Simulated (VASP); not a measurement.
# Al24N23 (a cell with a defect) in VASP: a series of runs, part 2 of 2

VASP 6.6.1.

### Step 3. Single point, PBE, collinear spin

INCAR reads:

```
SYSTEM = Al24N23
  PREC = Accurate
  ENCUT = 520
  EDIFF = 1E-6
  ISMEAR = 0
  SIGMA = 0.05
  LREAL = Auto
  LASPH = .TRUE.
  NELM = 150
  ALGO = Normal
  ISIF = 2
  LWAVE = .FALSE.
  LCHARG = .TRUE.
  ISPIN = 2
  MAGMOM = 0.2 0 0 0 0 0 0 0 0 0 0 0 0.2 0 0.2 0 0 0 0 0 0 0 0 0.2 0 0 0 0 0 0 0 0 0 0 0 0 0 0 0 0 0 0 0 0 0 0 0
  LORBIT = 11
  GGA = PE
  LELF = .TRUE.
  LVHAR = .TRUE.
  NBANDS = 126
  LUSENCCL = .FALSE.
```

KPOINTS reads:

```
Automatic mesh
0
G
  2 2 2
  0 0 0
```

POSCAR reads:

```
Al24N23
1.0
   -4.6695000000      2.6959370000      4.9810000000
    4.6695000000     -2.6959370000      4.9810000000
    4.6695000000      8.0878110000     -4.9810000000
Al N
24 23
Direct
    0.1615461902      0.0101704293      0.1664532736
    0.6662205517      0.4974646515      0.1669146829
    0.4974109491      0.8290352791      0.3327985490
   -0.0002917272      0.3343712014      0.3343116573
    0.8339999717      0.6680038053      0.5013588698
    0.3338736477      0.1668939275      0.4983854043
    0.1668388244      0.5001703044      0.6669332647
    0.6667757194      0.0000141977      0.6666886799
    0.4991836615      0.3333683267      0.8323744992
    0.0021522721      0.8354613984      0.8351818579
    0.8319190663      0.1669255251     -0.0005900577
    0.3312930119      0.6629952729      0.0007674600
    0.2404692447      0.4078839292      0.1663425879
    0.7450206858      0.9150512636      0.1668752459
    0.5851457509      0.2405217319      0.3235445342
    0.0817252096      0.7523804778      0.3331949090
    0.9186265637      0.0826994662      0.5016720482
    0.4167568271      0.5817075331      0.4989930193
    0.2530526325      0.9178105171      0.6696777638
    0.7500253507      0.4149575134      0.6640041583
    0.5833879679      0.7480729670      0.8320930494
    0.0843226829      0.2495629028      0.8345399218
    0.9148574987      0.5859816084      0.0001782356
    0.4275996999      0.0844037116      0.0107799492
    0.8556042015      0.6906473609      0.1667779655
    0.6923375471      0.0174694035      0.3360357864
    0.1894063255      0.5271352520      0.3346907524
    0.0273519494      0.8587773561      0.5026391880
    0.5240303847      0.3535744435      0.4930969095
    0.3583018599      0.6898580289      0.6661862946
    0.8588643704      0.1904405373      0.6673230491
    0.6909425148      0.5230230219      0.8309073878
    0.1975319053      0.0273159627      0.8403184938
    0.0206350605      0.3594329523     -0.0015144127
    0.5227956847      0.8488156256     -0.0020843240
    0.4365097366      0.5982622282      0.1667641511
    0.9314580567      0.1079863289      0.1669161821
    0.7762244566      0.4435583369      0.3352499001
    0.2735729807      0.9431676910      0.3302878893
    0.1080295949      0.2742794869      0.5001142252
    0.6069722562      0.7737383959      0.5006181123
    0.4410799978      0.1080372304      0.6656952131
    0.9420879381      0.6091454956      0.6679764135
    0.7745486030      0.9410367559      0.8336093133
    0.2730514971      0.4399376994      0.8329749993
    0.1097609464      0.7792059078      0.0030405313
    0.6072960309      0.2750803386     -0.0013385209
```

Potentials or basis: VASP PAW PBE potentials, release 64 (Al, N).

Command:

```console
cat potpaw_PBE.64/Al/POTCAR potpaw_PBE.64/N/POTCAR > POTCAR
mpirun -np 1 vasp_std > vasp.out
```

OUTCAR:

```text
SYSTEM = Al24N23
   PREC = Accurate
   ENCUT = 520
   EDIFF = 1E-6
   ISMEAR = 0
   LREAL = Auto
   LASPH = .TRUE.
   NELM = 150
   ISIF = 2
   ISPIN = 2
   LORBIT = 11
   GGA = PE

 ion  position               nearest neighbor table
   1  0.162  0.010  0.166-  37 1.89  46 1.90  39 1.90  13 2.93  24 3.05  11 3.05   4 3.05  15 3.06
                            14 3.08  10 3.09   6 3.10  23 3.11  16 3.11  12 3.19   3 3.19
   2  0.666  0.497  0.167-  47 1.89  38 1.89  36 1.89  25 1.91  24 3.02  15 3.02  14 3.07  16 3.08
                            23 3.08  11 3.10   4 3.10   3 3.11  12 3.11   5 3.12   9 3.12  13 3.14
   3  0.497  0.829  0.333-  41 1.89  26 1.89  39 1.90  36 1.91  18 3.05  14 3.06  16 3.06  15 3.08
                            12 3.10  17 3.11   5 3.11   2 3.11  13 3.11   6 3.11   8 3.12   1 3.19
   4  1.000  0.334  0.334-  38 1.88  40 1.89  37 1.89  27 1.90  13 3.01  15 3.02   1 3.05  18 3.07
                            17 3.08  16 3.08  14 3.10   2 3.10   7 3.11   6 3.11   5 3.11  11 3.13
   5  0.834  0.668  0.501-  38 1.88  43 1.89  41 1.89  28 1.91  20 3.05  17 3.06  18 3.07  16 3.07
                            19 3.09   8 3.10   3 3.11   7 3.11   4 3.11  10 3.12   2 3.12  15 3.14
   6  0.334  0.167  0.498-  39 1.89  40 1.89  42 1.90  29 1.90  18 3.06  20 3.06  16 3.06  17 3.08
                            19 3.10   1 3.10   4 3.11   3 3.11   9 3.12   8 3.12   7 3.12  15 3.13
   7  0.167  0.500  0.667-  45 1.89  43 1.89  40 1.89  30 1.90  20 3.06  21 3.06  19 3.07  17 3.07
                            18 3.08  22 3.08   9 3.10   4 3.11   5 3.11  12 3.12  10 3.12   6 3.12
   8  0.667  0.000  0.667-  41 1.89  42 1.89  44 1.89  31 1.90  19 3.06  17 3.07  20 3.07  21 3.07
                            22 3.08  18 3.08   5 3.10  11 3.11   9 3.11   3 3.12   6 3.12  10 3.12
[... 2092 lines left out ...]
 -----------------------------------------------------------------------------------
      0.07040      1.75434      0.02622        -0.067840      0.063890     -0.102184
     -0.00860      1.80493      4.96491        -0.035083      0.016611     -0.027896
      3.10252      1.79757      4.94936         0.003022      0.048333      0.013068
     -1.54572      4.49756      4.97984         0.045447     -0.006804     -0.001879
      1.56598      4.50241      4.98421        -0.013866     -0.010801      0.008451
      1.54750      4.48101      0.01187         0.010300      0.002641      0.001545
[... 39 lines left out ...]
      3.14017     -1.78019      4.41280        -0.001712      0.010325     -0.001409
      3.11197      8.97262     -0.57922         0.001707     -0.039192      0.068173
 -----------------------------------------------------------------------------------
    total drift:                                0.002889     -0.002472      0.012886

  FREE ENERGIE OF THE ION-ELECTRON SYSTEM (eV)
  ---------------------------------------------------
  free  energy   TOTEN  =      -343.0734635357 eV

  energy  without entropy=     -343.0734208146  energy(sigma->0) =     -343.07344218

 total charge

# of ion       s       p       d       tot
------------------------------------------
    1        0.379   0.411   0.000   0.790
    2        0.367   0.440   0.000   0.807
    3        0.367   0.437   0.000   0.804
    4        0.369   0.442   0.000   0.810
    5        0.369   0.440   0.000   0.809
    6        0.368   0.439   0.000   0.807
[... 39 lines left out ...]
   46        1.224   2.624   0.000   3.848
   47        1.228   2.633   0.000   3.861
--------------------------------------------------
tot         37.052  70.970   0.000 108.021

 magnetization (x)

# of ion       s       p       d       tot
------------------------------------------
    1        0.000   0.000   0.000   0.000
    2        0.000   0.000   0.000   0.000
    3        0.000   0.000   0.000   0.000
    4       -0.000  -0.000   0.000  -0.000
    5        0.000   0.000   0.000   0.000
    6       -0.000  -0.000   0.000  -0.000
[... 39 lines left out ...]
   46        0.000  -0.000   0.000  -0.000
   47        0.000  -0.000   0.000   0.000
--------------------------------------------------
tot          0.000   0.000   0.000   0.000
```

stdout:

```text
Offloading initialized ...    1 GPUs detected
 POSCAR found type information on POSCAR AlN
 POSCAR found :  2 types and      47 ions
 scaLAPACK will be used selectively (only on CPU)
 LDA part: xc-table for (Slater+PW92), standard interpolation
 POSCAR, INCAR and KPOINTS ok, starting setup
 FFT: planning ... GRIDC
 FFT: planning ... GRID_SOFT
 FFT: planning ... GRID
 WAVECAR not read
 entering main loop
```

It took 7.5 min on 1 × NVIDIA H100 80GB with 1 thread of AMD EPYC 7R13 (Zen 3), shared host; peak memory 1.9 GiB.

Results:

```
Free energy                                           : -343.0735 eV
Pressure                                              : 3.0 GPa
Largest force                                         : 0.242 eV/Å
Net moment                                            : 0.00 μB per cell
Valence electrons inside the program's atomic spheres : Al 0.79, 0.81, 0.80, 0.78 (each value once); N 3.86, 3.87, 3.84, 3.85 (each value once)
```

Forces on the atoms (eV/Å):
```
Al  -0.068  0.064 -0.102
Al  -0.035  0.017 -0.028
Al   0.003  0.048  0.013
Al   0.045 -0.007 -0.002
Al  -0.014 -0.011  0.008
Al   0.010  0.003  0.002
Al   0.003  0.002  0.009
Al   0.001 -0.006  0.008
Al  -0.002  0.022  0.014
Al  -0.002 -0.011 -0.006
Al   0.034 -0.037 -0.011
Al  -0.039 -0.024  0.023
Al   0.037 -0.004  0.054
Al   0.147 -0.086 -0.017
Al  -0.110  0.046  0.103
Al   0.027  0.003 -0.016
Al   0.013 -0.010 -0.021
Al   0.008  0.040  0.013
Al  -0.001 -0.008  0.000
Al   0.002  0.002 -0.001
Al   0.018 -0.004 -0.015
Al  -0.034 -0.029  0.012
Al   0.026 -0.029 -0.019
Al  -0.122  0.062  0.108
N   -0.008  0.007  0.010
N    0.010  0.047 -0.104
N   -0.047 -0.007 -0.108
N    0.023  0.000  0.043
N    0.006 -0.022 -0.007
N   -0.001 -0.017 -0.001
N    0.015  0.011  0.001
N    0.006 -0.015  0.045
N    0.032  0.022 -0.011
N   -0.036  0.062 -0.114
N   -0.048 -0.038 -0.103
N   -0.018  0.010 -0.031
N    0.118 -0.085  0.193
N    0.040  0.010  0.055
N   -0.021 -0.004 -0.013
N   -0.014 -0.008  0.004
N   -0.003  0.006 -0.028
N   -0.002 -0.007  0.000
N    0.004  0.003  0.003
N   -0.001  0.015  0.003
N   -0.001  0.000 -0.033
N   -0.002  0.010 -0.001
N    0.002 -0.039  0.068
```

Levels at points of the mesh, in eV from the Fermi level:
Spin up:
| k point | band 89 | band 90 | band 91 | band 92 | band 93 | band 94 | band 95 | band 96 | band 97 | band 98 |
| --- | --- | --- | --- | --- | --- | --- | --- | --- | --- | --- |
| (0.00, 0.00, 0.00) | -4.08 | -3.81 | -3.81 | -3.66 | -3.58 | 0.14 | 0.57 | 0.67 | 1.00 | 1.53 |
| (0.50, 0.00, 0.00) | -4.09 | -4.02 | -3.98 | -3.97 | -3.41 | -0.27 | 0.61 | 0.86 | 2.06 | 2.10 |
| (0.00, 0.50, 0.50) | -4.11 | -4.01 | -3.99 | -3.96 | -3.39 | 0.13 | 0.41 | 0.60 | 1.95 | 2.11 |
| (0.00, 0.50, 0.00) | -4.11 | -4.01 | -3.99 | -3.96 | -3.39 | 0.14 | 0.40 | 0.60 | 1.95 | 2.11 |
| (0.50, 0.00, 0.50) | -4.09 | -4.02 | -3.98 | -3.97 | -3.41 | -0.26 | 0.61 | 0.86 | 2.06 | 2.09 |
| (0.50, 0.50, 0.00) | -4.07 | -4.01 | -3.95 | -3.93 | -3.44 | -0.15 | 0.56 | 0.74 | 2.55 | 2.62 |
| (0.00, 0.00, 0.50) | -4.05 | -3.88 | -3.85 | -3.61 | -3.33 | 0.12 | 0.32 | 0.60 | 1.91 | 1.93 |
| (0.50, 0.50, 0.50) | -4.08 | -4.07 | -4.07 | -4.03 | -3.45 | -0.11 | 0.51 | 0.81 | 1.81 | 1.96 |
Spin down:
| k point | band 91 | band 92 | band 93 | band 94 | band 95 | band 96 |
| --- | --- | --- | --- | --- | --- | --- |
| (0.00, 0.00, 0.00) | -3.81 | -3.66 | -3.58 | 0.14 | 0.57 | 0.67 |
| (0.50, 0.00, 0.00) | -3.98 | -3.97 | -3.41 | -0.27 | 0.61 | 0.86 |
| (0.00, 0.50, 0.50) | -3.99 | -3.96 | -3.39 | 0.13 | 0.41 | 0.60 |
| (0.00, 0.50, 0.00) | -3.99 | -3.96 | -3.39 | 0.14 | 0.40 | 0.60 |
| (0.50, 0.00, 0.50) | -3.98 | -3.97 | -3.41 | -0.26 | 0.61 | 0.86 |
| (0.50, 0.50, 0.00) | -3.95 | -3.93 | -3.44 | -0.15 | 0.56 | 0.74 |
| (0.00, 0.00, 0.50) | -3.85 | -3.61 | -3.33 | 0.12 | 0.32 | 0.60 |
| (0.50, 0.50, 0.50) | -4.07 | -4.03 | -3.45 | -0.11 | 0.51 | 0.81 |

Caveat: the k points lie up to 0.46 Å⁻¹ apart.

### Step 4. Single point, PBE, collinear spin

INCAR reads:

```
SYSTEM = Al24N23
PREC = Accurate ; ENCUT = 520
EDIFF = 1E-6 ; ISMEAR = 0
SIGMA = 0.05 ; LREAL = Auto
LASPH = .True. ; NELM = 150
ALGO = Normal ; ISIF = 2
LWAVE = .False. ; LCHARG = .False.
ISPIN = 2 ; MAGMOM = 0.2 0 0 0 0 0 0 0 0 0 0 0 0.2 0 0.2 0 0 0 0 0 0 0 0 0.2 0 0 0 0 0 0 0 0 0 0 0 0 0 0 0 0 0 0 0 0 0 0 0
LORBIT = 11 ; GGA = PE
NBANDS = 126 ; NELECT = 185.0
LUSENCCL = .False.
```

KPOINTS reads:

```
regular mesh
0
Gamma
  2 2 2
  0 0 0
```

POSCAR is that of step 3.

Command:

```console
cat potpaw_PBE.64/Al/POTCAR potpaw_PBE.64/N/POTCAR > POTCAR
mpirun -np 1 vasp_std > vasp.out
```

Run time: 6.1 min. Hardware: 1 × NVIDIA H100 80GB with 1 thread of AMD EPYC 7R13 (Zen 3), shared host; peak memory 1.9 GiB.

Results (log left out):

```
Free energy                                           : -358.0416 eV
Largest force                                         : 2.078 eV/Å
Net moment                                            : 0.00 μB per cell
Valence electrons inside the program's atomic spheres : Al 0.77, 0.80, 0.79, 0.81, 0.76 (each value once); N 3.85, 3.84, 3.82, 3.83 (each value once)
```

Forces on the atoms (eV/Å):
```
Al  -0.791  0.506 -1.687
Al   0.220 -0.134  0.622
Al  -0.003  0.132 -0.290
Al   0.234  0.272 -0.023
Al   0.213  0.087 -0.113
Al   0.065  0.141 -0.164
Al  -0.040  0.025 -0.123
Al  -0.041  0.017 -0.123
Al   0.025 -0.219 -0.106
Al  -0.102 -0.135 -0.178
Al  -0.100 -0.350 -0.045
Al  -0.116 -0.059 -0.273
Al   1.088 -0.584  1.218
Al  -0.838  0.476 -0.289
Al   1.089  1.735  0.030
Al   0.020 -0.228  0.006
Al   0.061  0.197  0.110
Al   0.092  0.128  0.003
Al  -0.052  0.004 -0.038
Al  -0.031  0.038 -0.040
Al  -0.133 -0.144  0.113
Al  -0.070 -0.156  0.006
Al   0.230  0.090  0.001
Al  -1.013 -1.813  0.052
N    0.040 -0.021  0.008
N    0.213 -1.151  0.274
N   -0.737  0.005 -0.237
N   -0.060 -0.050 -0.013
N   -0.148 -0.315  0.077
N    0.029  0.021  0.099
N   -0.003 -0.033  0.101
N    0.004  0.083 -0.009
N    0.222  0.305  0.066
N   -0.415  0.673 -0.247
N    1.074  0.385  0.272
N   -0.158  0.089 -0.260
N   -0.255  0.121  1.130
N   -0.418 -0.578 -0.666
N    0.057 -0.222  0.355
N   -0.048 -0.116  0.060
N   -0.042 -0.074  0.154
N    0.021  0.025  0.109
N   -0.012 -0.032  0.114
N    0.074  0.102  0.062
N    0.050  0.073  0.146
N    0.233  0.046  0.373
N    0.273  0.642 -0.636
```

Levels at points of the mesh, in eV from the Fermi level:
Spin up:
| k point | band 89 | band 90 | band 91 | band 92 | band 93 | band 94 | band 95 | band 96 | band 97 | band 98 |
| --- | --- | --- | --- | --- | --- | --- | --- | --- | --- | --- |
| (0.00, 0.00, 0.00) | -0.34 | -0.32 | -0.03 | -0.01 | 0.20 | 3.22 | 3.98 | 4.05 | 4.85 | 5.20 |
| (0.50, 0.00, 0.00) | -0.30 | -0.22 | -0.19 | -0.17 | -0.08 | 2.85 | 4.02 | 4.22 | 5.77 | 5.87 |
| (0.00, 0.50, 0.50) | -0.31 | -0.21 | -0.18 | -0.16 | -0.05 | 3.25 | 3.79 | 4.02 | 5.42 | 5.93 |
| (0.00, 0.50, 0.00) | -0.31 | -0.21 | -0.18 | -0.16 | -0.05 | 3.25 | 3.79 | 4.02 | 5.42 | 5.93 |
| (0.50, 0.00, 0.50) | -0.30 | -0.22 | -0.19 | -0.17 | -0.08 | 2.85 | 4.02 | 4.22 | 5.77 | 5.87 |
| (0.50, 0.50, 0.00) | -0.26 | -0.21 | -0.18 | -0.15 | -0.14 | 2.95 | 3.97 | 4.14 | 6.10 | 6.41 |
| (0.00, 0.00, 0.50) | -0.32 | -0.13 | -0.02 | 0.04 | 0.20 | 3.21 | 3.77 | 3.99 | 5.42 | 5.77 |
| (0.50, 0.50, 0.50) | -0.29 | -0.26 | -0.26 | -0.22 | -0.15 | 2.98 | 3.93 | 4.19 | 5.56 | 5.79 |
Spin down:
| k point | band 91 | band 92 | band 93 | band 94 | band 95 | band 96 |
| --- | --- | --- | --- | --- | --- | --- |
| (0.00, 0.00, 0.00) | -0.03 | -0.01 | 0.20 | 3.22 | 3.98 | 4.05 |
| (0.50, 0.00, 0.00) | -0.19 | -0.17 | -0.08 | 2.85 | 4.02 | 4.22 |
| (0.00, 0.50, 0.50) | -0.18 | -0.16 | -0.05 | 3.25 | 3.79 | 4.02 |
| (0.00, 0.50, 0.00) | -0.18 | -0.16 | -0.05 | 3.25 | 3.79 | 4.02 |
| (0.50, 0.00, 0.50) | -0.19 | -0.17 | -0.08 | 2.85 | 4.02 | 4.22 |
| (0.50, 0.50, 0.00) | -0.18 | -0.15 | -0.14 | 2.95 | 3.97 | 4.14 |
| (0.00, 0.00, 0.50) | -0.02 | 0.04 | 0.20 | 3.21 | 3.77 | 3.99 |
| (0.50, 0.50, 0.50) | -0.26 | -0.22 | -0.15 | 2.98 | 3.93 | 4.19 |

Caveat: the k points lie up to 0.46 Å⁻¹ apart; the cell carries a net charge on a neutralising background, which shifts energy and pressure; the cell is charged against a uniform background, so pressure and absolute levels hang on convention.
